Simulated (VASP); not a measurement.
**Al (an interface model): single point with PBE**

System: Al (an interface model).

```
Al
1.0
     2.85730    0.00000    0.00000
    -1.42865    4.73829    0.00000
     0.00000    0.00000   12.53049
Al
10
Cartesian
  0.0000 0.0313 0.0000
  0.0000 2.5937 1.3557
  1.4286 0.4273 2.4788
  1.4286 3.0187 3.7864
  0.0000 0.8523 4.9096
  0.0000 3.4147 6.2652
  0.0000 0.8523 7.6209
  1.4286 3.0187 8.7440
  1.4286 0.4273 10.0517
  0.0000 2.5937 11.1748
```

```json
{
  "Program": "VASP 6.6.1",
  "Task": "single point",
  "Functional": "PBE",
  "Potentials or basis": "VASP PAW PBE potentials, release 64 (Al)",
  "Cutoff": "400 eV",
  "k mesh": "14 × 14 × 5",
  "Occupations": "methfessel-paxton, width 0.1 eV",
  "Spin": "no spin polarisation",
  "Dipole correction": "no",
  "Further INCAR settings": "ALGO = Normal; EDIFF = 1e-06; NBANDS = 26"
}
```

```yaml
Pressure: -0.5 GPa
Largest_force: 0.008 eV/Å
Band_gap_on_the_k_mesh: zero (bands 15 and 16 overlap by 4.63 eV)
```

Forces on the atoms (eV/Å):
```
Al   0.000  0.004  0.000
Al   0.000 -0.002 -0.007
Al   0.000  0.001 -0.004
Al   0.000 -0.001  0.004
Al   0.000  0.002  0.007
Al   0.000 -0.004  0.000
Al   0.000  0.002 -0.007
Al   0.000 -0.001 -0.004
Al   0.000  0.001  0.004
Al   0.000 -0.002  0.007
```

Stress tensor (GPa, compression positive):
```
-0.79  0.00  0.00
 0.00 -0.79  0.00
 0.00  0.00 -0.02
```

Levels at points of the mesh, in eV from the Fermi level:
```csv
k point,band 11,band 12,band 13,band 14,band 15,band 16,band 17,band 18,band 19,band 20
"(0.00, 0.00, 0.00)",-3.41,-2.81,-2.58,-1.17,-0.77,-0.67,-0.63,3.39,3.39,3.47
"(0.50, 0.00, 0.00)",-2.61,-2.46,-2.18,-1.90,-1.89,-1.49,0.51,0.63,0.69,0.78
"(0.00, 0.50, 0.00)",-1.39,-1.14,-0.90,-0.83,3.14,3.20,3.73,3.81,4.10,4.15
```

Run time: 7.6 min on 1 thread of Oxide Virtual Turin-like Processor, on a shared host, peak memory 0.42 GiB.
